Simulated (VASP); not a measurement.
Here is a VASP 6.6.1 calculation.

Contents of INCAR:

```
SYSTEM = Si2Ni
ALGO     = Normal         ! electronic algorithm
EDIFF    = 1E-6           ! SCF threshold, eV
ENCUT    = 600            ! plane-wave cutoff, eV
GGA      = PE             ! functional
GGA_COMPAT= .False.      
ISIF     = 2              ! what is computed and relaxed
ISMEAR   = 0              ! smearing method
ISPIN    = 2              ! spin polarisation
LASPH    = .True.         ! aspherical terms in the spheres
LCHARG   = .False.        ! write CHGCAR
LMAXMIX  = 4              ! l up to which the mixer works
LORBIT   = 11             ! projections on sites
LREAL    = .False.        ! projectors in reciprocal space
LWAVE    = .False.        ! write WAVECAR
MAGMOM   = 0 0 0.8        ! initial moments
NBANDS   = 20             ! bands
NELM     = 200            ! most SCF steps
PREC     = Accurate       ! precision mode
SIGMA    = 0.05           ! smearing width, eV
```

File KPOINTS:

```
k-points
0
Gamma
  8 8 8
  0 0 0
```

File POSCAR:

```
Si2Ni
1.0
    0.0000000000      2.6975011173      2.6975011173
    2.6975011173      0.0000000000      2.6975011173
    2.6975011173      2.6975011173      0.0000000000
Si Ni
2 1
Direct
    0.2500000000      0.2500000000      0.2500000000
    0.7500000000      0.7500000000      0.7500000000
    0.0000000000      0.0000000000      0.0000000000
```

Potentials or basis: VASP PAW PBE potentials, release 64 (Si, Ni).

The run is started by

```console
$ cat potpaw_PBE.64/Si/POTCAR potpaw_PBE.64/Ni/POTCAR > POTCAR
$ mpirun -np 1 vasp_std > vasp.out
```

(1) What does it give for the net moment?

(2) Predict the pressure.

Results:

(1) 0.00 μB per cell.

(2) 3.8 GPa.

Caveat: the cell stands under pressure; the moments typed at the start vanished in this run.

Cost: the PBE single point behind this (3 atoms in its input) took 30 s on one MPI rank of Intel Xeon 8481C. The host was shared, so the time is rough.
